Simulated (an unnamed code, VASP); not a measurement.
## Two plane-wave programs on TiO2

```
Ti O
1.0
    -1.90779    1.90779    4.83963
     1.90779   -1.90779    4.83963
     1.90779    1.90779   -4.83963
Ti O
2 4
Direct
  0.75000 0.25000 0.50000
  0.00000 0.00000 0.00000
  0.54391 0.04391 0.50000
  0.79391 0.79391 0.00000
  0.20609 0.20609 0.00000
  0.95609 0.45609 0.50000
```

Change from the starting cell: hydrostatic strain +1.0%.

Alike in both runs: task single point; functional r2SCAN; k mesh 10 × 10 × 10; no spin polarisation.

|  | VASP | unnamed code |
| --- | --- | --- |
| version | VASP 6.6.1 | unnamed code |
| potentials or method | VASP PAW PBE potentials, release 64 (Ti_sv, O) | plane waves, PAW |
| plane-wave cutoff (eV) | 520 | 500 |
| occupations | gaussian, width 0.01 eV | fixed |
| valence electrons in the cell | 48 | 48 |

VASP gave:

- gap on the k mesh at the Fermi level (eV): 2.52
- pressure (GPa): -4.7
- traceless stress, the component that is largest in VASP (GPa): 0.83
- rms of the force components (eV/Å): 0.015

Problem. Which values does the unnamed code return?

Solution. gap on the k mesh at the Fermi level (eV): 2.50; pressure (GPa): -5.8; traceless stress, the component that is largest in VASP (GPa): 0.93; rms of the force components (eV/Å): 0.001.

VASP's potentials were made for PBE, not for r2SCAN. Atom by atom the forces differ by 0.014 eV/Å (rms over components).

Time and hardware:

|  | VASP | unnamed code |
| --- | --- | --- |
| wall time | not given | 13 s |
| run on | 1 core | 2 threads |
| processor | Intel Xeon 8259CL | AMD EPYC 7R13 (Zen 3) |
| launch command | `mpirun -np 1 vasp_std > vasp.out` | `dft run input.yaml --threads 2 --pin off --max-ram 20275MiB --backend cpu --events-out ev --progress --plain --runs-dir out` |

Each run was timed once on a shared host, so it is rough. A time includes anything else that the run computed. The unnamed code was a development build.
